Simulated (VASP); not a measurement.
# B15P16 (a cell with a defect) in VASP: settings compared, part 2 of 2

VASP 6.6.1.

## 3. Single point, r2SCAN

POSCAR

```
B15P16
1.0
   -4.5480984036      4.5480984036     -4.5480984036
    4.5480984036      4.5480984036      4.5480984036
    4.5480984036     -4.5480984036     -4.5480984036
B P
15 16
Direct
   -0.0028319339     -0.0070083658     -0.0025806922
    0.0036575619      0.2533175300      0.7549133773
   -0.0048832160      0.5013586345      0.5037872554
    0.0027616851      0.7494160196      0.2519420326
    0.2504051533      0.0013626169      0.7506347077
    0.2490785545      0.2524073698      0.4973771305
    0.2517030726      0.7494331078      0.0029294473
    0.5056316312      0.0097609082      0.5058559050
    0.4971115011      0.2524064930      0.2493212361
    0.5035569423      0.5013661524     -0.0045684166
    0.4980680171      0.7503291259      0.7463654254
    0.7504043877      0.0013562997      0.2506143491
    0.7546472804      0.2533362001      0.0039053259
    0.7504170214      0.5013956460      0.7506639995
    0.7461693398      0.7504183516      0.4983472028
   -0.0014013542     -0.0000925398      0.7495500905
    0.0007493051      0.2521052185      0.5024555164
    0.0035540544      0.5013008781      0.2609250800
   -0.0003049739      0.7469469787     -0.0000995670
    0.2507930685      0.0028155126      0.5002683577
    0.2400670118      0.2442284879      0.2402929576
    0.2607064832      0.5013505457      0.0038345186
    0.2499976585      0.7506142295      0.7516687041
    0.5000714323      0.0028356941      0.2510303703
    0.5021893270      0.2521030008      0.0009690645
    0.5011279735      0.5013693759      0.7469397470
    0.4972349009      0.7584858505      0.4974167381
    0.7492689777     -0.0001329096     -0.0012266089
    0.7541211537      0.2558096570      0.7543476879
    0.7466701365      0.5013858939      0.5013740750
    0.7515066584      0.7506144143      0.2502427495
```

INCAR.step1

```
  PREC = Accurate
  ENCUT = 460
  ISMEAR = -1
  SIGMA = 0.01
  LREAL = Auto
  LASPH = T
  NELM = 120
  NELECT = 126.0
  NBANDS = 84
  GGA = PE
  ALGO = Normal
  EDIFF = 1E-5
  LWAVE = T
  LCHARG = F
  GGA_COMPAT = F
```

INCAR.step2

```
  PREC = Accurate
  ENCUT = 460
  EDIFF = 1E-6
  ISMEAR = -1
  SIGMA = 0.01
  LREAL = Auto
  LASPH = T
  NELM = 120
  ALGO = Normal
  ISIF = 2
  LWAVE = F
  LCHARG = F
  METAGGA = R2SCAN
  LMIXTAU = T
  NELECT = 126.0
  NBANDS = 84
  ISTART = 1
  GGA_COMPAT = F
```

KPOINTS

```
Automatic mesh
0
Gamma
  1 1 1
  0.25 0.25 0.25
```

Potentials or basis: VASP PAW PBE potentials, release 64 (B, P).

Run with:

```bash
> cat potpaw_PBE.64/B/POTCAR potpaw_PBE.64/P/POTCAR > POTCAR
> cp INCAR.step1 INCAR
> mpirun -np 1 vasp_std > vasp.out
> cp INCAR.step2 INCAR
> mpirun -np 1 vasp_std > vasp.out
```

OUTCAR:

```text
PREC = Accurate
   ENCUT = 460
   EDIFF = 1E-6
   ISMEAR = -1
   LREAL = Auto
   LASPH = T
   NELM = 120
   ISIF = 2
   METAGGA = R2SCAN
   NELECT = 126.0
   ISTART = 1

 ion  position               nearest neighbor table
   1  0.997  0.993  0.997-  21 1.94  19 1.95  28 1.97  16 1.98
   2  0.004  0.253  0.755-  16 1.97  29 1.97  17 1.98  22 1.98
   3  0.995  0.501  0.504-  18 1.94  30 1.95  23 1.98  17 1.98
[... 337 lines left out ...]
  -------------------------------------------------------------------------------------
  Total       13.2988353     13.3118343     -1.5985816     -0.0042419     -0.0309111     -0.0013757
  in kB       56.6206228     56.6759665     -6.8060611     -0.0180603     -0.1316060     -0.0058571
  external PRESSURE =      35.4968427 kB  Pullay stress =       0.0000000 kB

 VOLUME and BASIS-vectors are now :
 -----------------------------------------------------------------------------
  energy-cutoff  :      460.00
  volume of cell :      376.31
      direct lattice vectors                 reciprocal lattice vectors
    -4.548098404  4.548098404 -4.548098404     0.000000000  0.109936056 -0.109936056
     4.548098404  4.548098404  4.548098404     0.109936056  0.109936056  0.000000000
     4.548098404 -4.548098404 -4.548098404     0.109936056  0.000000000 -0.109936056

 POSITION                                       TOTAL-FORCE (eV/Angst)
 -----------------------------------------------------------------------------------
      4.51737      4.51508     -4.55536         0.022212      0.025180     -0.030447
      4.56890     -2.26467     -2.29794         0.002296     -0.006840     -0.010267
      0.04561      4.51484     -4.53693        -0.028574      0.027440      0.020678
      4.54171      2.27512      2.25000        -0.005132      0.006238     -0.008841
      2.28129     -2.26890     -4.54663         0.001014      0.001877      0.001630
      2.27726      0.01869     -2.24698         0.004566      0.003585      0.007827
[... 23 lines left out ...]
      1.16472      3.39598     -3.39588         0.004394     -0.005049     -0.008535
      1.13407      5.69367     -1.14219         0.000165      0.003040      0.007396
 -----------------------------------------------------------------------------------
    total drift:                                0.012334      0.005907      0.009562

  FREE ENERGIE OF THE ION-ELECTRON SYSTEM (eV)
  ---------------------------------------------------
  free  energy   TOTEN  =      -255.5209905624 eV

  energy  without entropy=     -255.5209898875  energy(sigma->0) =     -255.52099022
```

OSZICAR.step1:

```text
N       E                     dE             d eps       ncg     rms          rms(c)
DAV:   1     0.383277620128E+03    0.38328E+03   -0.51785E+04   168   0.122E+03
DAV:   2    -0.160127945482E+03   -0.54341E+03   -0.51202E+03   204   0.212E+02
DAV:   3    -0.196599616102E+03   -0.36472E+02   -0.35503E+02   200   0.515E+01
DAV:   4    -0.197674132780E+03   -0.10745E+01   -0.10659E+01   208   0.906E+00
DAV:   5    -0.197694189833E+03   -0.20057E-01   -0.20030E-01   208   0.125E+00    0.280E+01
DAV:   6    -0.187930308606E+03    0.97639E+01   -0.19861E+01   184   0.109E+01    0.154E+01
DAV:   7    -0.186642875767E+03    0.12874E+01   -0.47894E+00   216   0.535E+00    0.457E+00
DAV:   8    -0.186546465077E+03    0.96411E-01   -0.49996E-01   200   0.188E+00    0.139E+00
DAV:   9    -0.186558459158E+03   -0.11994E-01   -0.22847E-01   208   0.692E-01    0.917E-01
DAV:  10    -0.186552499898E+03    0.59593E-02   -0.93665E-02   208   0.426E-01    0.272E-01
DAV:  11    -0.186553662652E+03   -0.11628E-02   -0.40452E-03   192   0.187E-01    0.106E-01
DAV:  12    -0.186553892301E+03   -0.22965E-03   -0.65524E-04   208   0.597E-02    0.626E-02
DAV:  13    -0.186553985381E+03   -0.93081E-04   -0.11216E-04   192   0.330E-02    0.213E-02
DAV:  14    -0.186554004507E+03   -0.19126E-04   -0.22049E-05   144   0.137E-02    0.965E-03
DAV:  15    -0.186554007110E+03   -0.26034E-05   -0.13436E-05   120   0.603E-03
   1 F= -.18655401E+03 E0= -.18655400E+03  d E =-.114357E-04
```

Wall time 4.6 min (1 thread of Intel Xeon (Emerald Rapids), shared host); peak memory 0.45 GiB.

What came out:

| Item | Value |
| --- | --- |
| Free energy | -255.5210 eV |
| Largest force | 0.124 eV/Å |

Forces on the atoms (eV/Å):
```
B    0.022  0.025 -0.030
B    0.002 -0.007 -0.010
B   -0.029  0.027  0.021
B   -0.005  0.006 -0.009
B    0.001  0.002  0.002
B    0.005  0.004  0.008
B    0.007 -0.004 -0.014
B   -0.026 -0.026 -0.024
B    0.001  0.008  0.007
B    0.024 -0.024  0.023
B   -0.006 -0.006  0.014
B    0.002  0.001 -0.001
B   -0.013  0.002 -0.009
B   -0.001  0.000  0.001
B   -0.013 -0.006  0.010
P    0.002 -0.005 -0.005
P    0.001 -0.003  0.012
P    0.086 -0.079  0.020
P    0.001 -0.002  0.015
P    0.003  0.001 -0.010
P   -0.079 -0.084 -0.021
P   -0.080  0.086  0.021
P    0.004 -0.004  0.007
P    0.000 -0.001 -0.006
P   -0.002  0.001  0.007
P   -0.005  0.004 -0.011
P    0.089  0.084 -0.022
P    0.002  0.002 -0.005
P    0.004 -0.001  0.013
P    0.004 -0.005 -0.009
P    0.000  0.003  0.007
```

Caveat: the k points lie up to 0.98 Å⁻¹ apart, too coarse for converged energies, forces and pressures; the cell carries a net charge on a neutralising background, which shifts energy and pressure; the cell is charged against a uniform background, so pressure and absolute levels hang on convention; the PAW data sets were made with another functional, which shifts forces and pressure a little.

## 4. Single point, PBE

INCAR

```
SYSTEM = B15P16
PREC     = Accurate       ! precision mode
ENCUT    = 420            ! plane-wave cutoff, eV
EDIFF    = 1E-6           ! SCF threshold, eV
ISMEAR   = 0              ! smearing method
SIGMA    = 0.01           ! smearing width, eV
LREAL    = Auto         
LASPH    = .True.         ! aspherical terms in the spheres
NELM     = 120            ! most SCF steps
ALGO     = Normal         ! electronic algorithm
ISIF     = 2              ! what is computed and relaxed
LWAVE    = .False.        ! write WAVECAR
LCHARG   = .False.        ! write CHGCAR
GGA      = PE             ! functional
NELECT   = 128.0        
NBANDS   = 84             ! bands
GGA_COMPAT= .False.
```

KPOINTS is that of step 3.

POSCAR

```
B15P16
1.0
   -4.5480984000      4.5480984000     -4.5480984000
    4.5480984000      4.5480984000      4.5480984000
    4.5480984000     -4.5480984000     -4.5480984000
B P
15 16
Direct
    0.0028835753     -0.0008578521      0.0033966700
    0.0031372532      0.2523334553      0.7502544053
   -0.0022657465      0.5002463142      0.4994128183
   -0.0022312418      0.7481747967      0.2513911408
    0.2511402581      0.0002791474      0.7515919627
    0.2508565932      0.2469764820      0.4992235420
    0.2509145983      0.7479830688     -0.0019429944
    0.5041903486      0.0014904661      0.5047074927
    0.4989111682      0.2469651420      0.2513641905
    0.4988739176      0.5002806294     -0.0016810724
    0.5040640516      0.7533157025      0.7523564342
    0.7506317874      0.0001759022      0.2513580671
    0.7500257890      0.2524754030      0.0035282474
    0.7508627819      0.5002245930      0.7512287378
    0.7521363688      0.7535390586      0.5046516503
    0.0018101189      0.0005473122      0.7517482848
    0.0003864581      0.2496988454      0.5005458559
    0.0035285068      0.5003689343      0.2515893297
    0.0005355672      0.7493733458      0.0007775852
    0.2510219755     -0.0001374799      0.5019157506
    0.2510692492      0.2529878228      0.2515226701
    0.2508782813      0.5001466393      0.0041805827
    0.2509483812      0.7504998151      0.7509691132
    0.5011761922     -0.0001799069      0.2513734729
    0.5002464340      0.2499068155      0.0010742889
    0.5012720135      0.5002189119      0.7511073977
    0.4981270125      0.7473339687      0.4984488257
    0.7512690267      0.0006187228      0.0020920598
    0.7513703770      0.2510236744      0.7517854525
    0.7505971871      0.5002751274      0.5017968323
    0.7505053921      0.7506836663      0.2513592103
```

Run with:

```bash
> cat potpaw_PBE.64/B/POTCAR potpaw_PBE.64/P/POTCAR > POTCAR
> mpirun -np 1 vasp_std > vasp.out
```

It took 2.6 min on 1 thread of Intel Xeon 8481C, shared host; peak memory 0.35 GiB.

Results (log left out):

| Quantity | Value |
| --- | --- |
| Free energy | -171.1168 eV |
| Largest force | 0.030 eV/Å |

Forces on the atoms (eV/Å):
```
B   -0.002  0.012 -0.028
B    0.006 -0.010 -0.005
B   -0.009  0.001  0.007
B   -0.002 -0.002  0.003
B   -0.008 -0.006  0.013
B    0.002 -0.002 -0.008
B    0.008 -0.007 -0.006
B   -0.022 -0.017 -0.007
B    0.017 -0.002  0.010
B    0.001 -0.008  0.008
B   -0.001  0.009  0.001
B   -0.016  0.018 -0.007
B    0.010 -0.014  0.002
B    0.006 -0.013 -0.011
B   -0.007 -0.010  0.009
P    0.019  0.002  0.006
P    0.000  0.015  0.001
P   -0.006  0.000  0.007
P    0.023 -0.006 -0.005
P    0.001  0.003  0.013
P   -0.018 -0.013  0.008
P   -0.010  0.015  0.009
P    0.006  0.008 -0.003
P   -0.002 -0.001 -0.002
P   -0.006  0.006 -0.008
P   -0.010  0.006  0.006
P    0.022  0.015 -0.009
P    0.004 -0.008  0.001
P   -0.001  0.010  0.000
P   -0.004 -0.003  0.007
P   -0.002  0.002 -0.012
```

Levels at points of the mesh, in eV from the Fermi level:
| k point | band 62 | band 63 | band 64 | band 65 | band 66 | band 67 |
| --- | --- | --- | --- | --- | --- | --- |
| (0.25, 0.25, 0.25) | -0.08 | -0.08 | -0.08 | 1.62 | 1.62 | 1.62 |

Caveat: the k points lie up to 0.98 Å⁻¹ apart, too coarse for converged energies, forces and pressures; the cell carries a net charge on a neutralising background, which shifts energy and pressure; the cell is charged against a uniform background, so pressure and absolute levels hang on convention.
